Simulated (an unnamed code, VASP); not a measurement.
Mn3Si in VASP and in the unnamed code

File INCAR:

```
SYSTEM = Mn3Si
PREC     = Accurate       ! precision mode
ENCUT    = 520            ! plane-wave cutoff, eV
EDIFF    = 1E-7           ! SCF threshold, eV
ISMEAR   = -1             ! smearing method
SIGMA    = 0.05           ! smearing width, eV
LREAL    = .FALSE.        ! projectors in reciprocal space
LASPH    = .TRUE.         ! aspherical terms in the spheres
NELM     = 150            ! most SCF steps
ALGO     = Normal         ! electronic algorithm
ISIF     = 2              ! what is computed and relaxed
LWAVE    = .FALSE.        ! write WAVECAR
LCHARG   = .FALSE.        ! write CHGCAR
ISPIN    = 2              ! spin polarisation
MAGMOM   = 4 4 -4 0       ! initial moments
LORBIT   = 11             ! projections on sites
LMAXMIX  = 4              ! l up to which the mixer works
GGA      = CA             ! functional
NBANDS   = 34             ! bands
```

The input KPOINTS:

```
regular mesh
0
G
  10 10 10
  0 0 0
```

Contents of POSCAR:

```
Mn3Si
1.0
    0.0000000000      2.8610000000      2.8610000000
    2.8610000000      0.0000000000      2.8610000000
    2.8610000000      2.8610000000      0.0000000000
Mn Si
3 1
Direct
    0.5000000000      0.5000000000      0.5000000000
    0.2500000000      0.2500000000      0.2500000000
    0.7500000000      0.7500000000      0.7500000000
    0.0000000000      0.0000000000      0.0000000000
```

Input for the unnamed code:

```yaml
crystal:
  lattice:
    - [0.0, 2.861, 2.861]
    - [2.861, 0.0, 2.861]
    - [2.861, 2.861, 0.0]
  atoms:
    - { symbol: Mn, position: [0.5, 0.5, 0.5], spin: 4.0 }
    - { symbol: Mn, position: [0.25, 0.25, 0.25], spin: 4.0 }
    - { symbol: Mn, position: [0.75, 0.75, 0.75], spin: -4.0 }
    - { symbol: Si, position: [0.0, 0.0, 0.0] }
magnetization:
  spin_polarized: true
kpoints:
  mp_grid: { grid: [10, 10, 10] }
scf:
  occupations: { method: fermi_dirac, width: 0.05 }
  lower_state_search: "off"
hamiltonian:
  xc: lda
  pseudopotentials: { kind: paw }
output:
  forces: true
  stress: true
  eigenvalues: true
  populations: true
```

Alike in both runs: task single point; functional LDA; k mesh 10 × 10 × 10; occupations fermi-dirac, width 0.05 eV; collinear spin.

```csv
,VASP,unnamed code
version,VASP 6.6.1,unnamed code
potentials or method,"VASP PAW LDA potentials, release 64 (Mn_pv, Si)","PAW with the unnamed code's default frozen-core files, scalar-relativistic"
plane-wave cutoff (eV),520,420
valence electrons in the cell,43,49
```

The unnamed code gave:

```
pressure (GPa)                                                : -23.4
net moment per atom (μB)                                      : 0.26
size of the moment on the site where the two differ most (μB) : 2.37
```

Q: Which values does VASP return?

A: Pressure (GPa): -24.0; net moment per atom (μB): 0.27; size of the moment on the site where the two differ most (μB): 2.29.

LDA's correlation is that of Perdew and Zunger in VASP and of Perdew and Wang (1992) in the unnamed code. Site moments also hang on the region over which each program counts them. VASP's potentials hold 43 valence electrons a cell and the unnamed code's 49, so a difference there can come from the potentials and not from the codes. The unnamed code's warnings: seeded moment not kept.

How long it took:

|  | VASP | unnamed code |
| --- | --- | --- |
| wall time | not given | 17 s |
| run on | 1 core | 2 threads |
| processor | Intel Xeon 6975P-C (Granite Rapids) | Arm Neoverse V1 |
| launch command | `mpirun -np 1 vasp_std > vasp.out` | `dft run input.yaml --threads 2 --pin off --max-ram 6144MiB --backend cpu --events-out ev --progress --plain --runs-dir out` |

Each run was timed once on a host shared with other jobs, which can slow it. A time includes anything else that the run computed. The unnamed code was a development build.
